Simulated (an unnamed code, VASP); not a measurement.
## FeC2S2N2 in VASP and in the unnamed code

```xyz
7
Lattice="5.3150 -1.8710 0.0000 5.3150 1.8710 0.0000 -1.6003 0.0000 5.9568" Properties=species:S:1:pos:R:3 pbc="T T T"
Fe    0.0000    0.0000    0.0000
C     7.7739    0.0000    1.2758
C     1.2558    0.0000    4.6809
S     6.1635    0.0000    1.6029
S     2.8661    0.0000    4.3539
N     8.9212    0.0000    1.0050
N     0.1084    0.0000    4.9518
```

Alike in both runs: task electric field gradients; functional PBE; k mesh 9 × 9 × 6; occupations fermi-dirac, width 0.05 eV; collinear spin; Hubbard terms Fe d U = 4.0 eV.

|  | VASP | unnamed code |
| --- | --- | --- |
| version | VASP 6.6.1 | unnamed code |
| potentials or method | VASP PAW PBE potentials, release 64 (Fe, C, S, N) | plane-wave PAW, scalar-relativistic |
| plane-wave cutoff (eV) | 520 | 420 |
| valence electrons in the cell | 38 | 46 |

```csv
,VASP,unnamed code,unnamed code less VASP
gap on the k mesh at the Fermi level (eV),2.06,2.15,+0.091
pressure (GPa),2.5,3.0,+0.52
"traceless stress, the component that is largest in VASP (GPa)",-0.88,-1.02,-0.141
rms of the force components (eV/Å),0.239,0.415,+0.1762
net moment per atom (μB),0.57,0.57,0.000
size of the moment on the site where the two differ most (μB),3.65,3.26,-0.398
size of Vzz on the site where it differs most (V/Å²),42.6,27.1,-15.42
```

Site moments also hang on the region over which each program counts them. The programs project onto different local orbitals, so the same U acts differently, and such runs can settle in different states. Atom by atom the forces differ by 0.215 eV/Å (rms over components). VASP's potentials hold 38 valence electrons a cell and the unnamed code's 46, so a difference there can come from the potentials and not from the codes. The unnamed code's warnings: look outside group, minimisation memory short.

Noted on VASP's run: the standard files for N, O and F lose accuracy on very short bonds.

Cost of the runs:

- unnamed code: 191 s of wall time on 1 thread of an Arm Neoverse V2, started by `dft run input.yaml --threads 1 --pin off --max-ram 3072MiB --backend cpu --events-out ev --progress --plain --runs-dir out`.

Each run was timed once on a shared host, so it is rough. A time includes anything else that the run computed. The unnamed code was a development build.
